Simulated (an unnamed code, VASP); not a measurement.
## MnO2 in VASP and in the unnamed code

```
Mn O
1.0
     4.36742    0.00000    0.00000
     0.00000    4.51869    0.00000
     0.00000    0.00000    2.87441
Mn O
2 4
Cartesian
  2.1837 2.2593 1.4372
  0.0000 0.0000 0.0000
  0.9446 3.7326 1.4372
  3.1283 3.0454 0.0000
  3.4229 0.7860 1.4372
  1.2392 1.4733 0.0000
```

Alike in both runs: functional PBE; k mesh 4 × 4 × 6; occupations gaussian, width 0.1 eV; collinear spin.

The unnamed code relaxed the structure, and its values are those at the end. VASP's run is a single point on that final structure, the one shown.

|  | VASP | unnamed code |
| --- | --- | --- |
| version | VASP 6.6.1 | unnamed code |
| potentials or method | VASP PAW PBE potentials, release 64 (Mn_sv, O) | scalar-relativistic, plane waves, PAW |
| plane-wave cutoff (eV) | 700 | 420 |
| valence electrons in the cell | 54 | 54 |

|  | VASP | unnamed code | unnamed code less VASP |
| --- | --- | --- | --- |
| gap on the k mesh at the Fermi level (eV) | 0.13 | 0.13 | +0.004 |
| least direct gap on the mesh (eV) | 0.29 | 0.29 | +0.007 |
| pressure (GPa) | -0.9 | 0.0 | +0.90 |
| rms of the force components (eV/Å) | 0.003 | 0.001 | -0.0024 |
| net moment per atom (μB) | 1.00 | 1.00 | 0.000 |
| size of the moment on the site where the two differ most (μB) | 2.63 | 2.41 | -0.226 |

Site moments also hang on the region over which each program counts them. The functional is the same, so the differences come from potentials, cutoffs and numerics.

Run times:

|  | VASP | unnamed code |
| --- | --- | --- |
| wall time | not given | 129 s |
| run on | 1 core | 1 thread |
| processor | Intel Xeon 6975P-C (Granite Rapids) | Intel Xeon Platinum 8259CL (Skylake/Cascade Lake) |
| launch command | `mpirun -np 1 vasp_std > vasp.out` | `dft run input.yaml --threads 1 --pin off --max-ram 2560MiB --backend cpu --events-out ev --progress --plain --runs-dir out` |

Each run was timed once on a shared host, so it is rough. The unnamed code's time covers its whole relaxation, of 8 steps. The unnamed code was a development build.
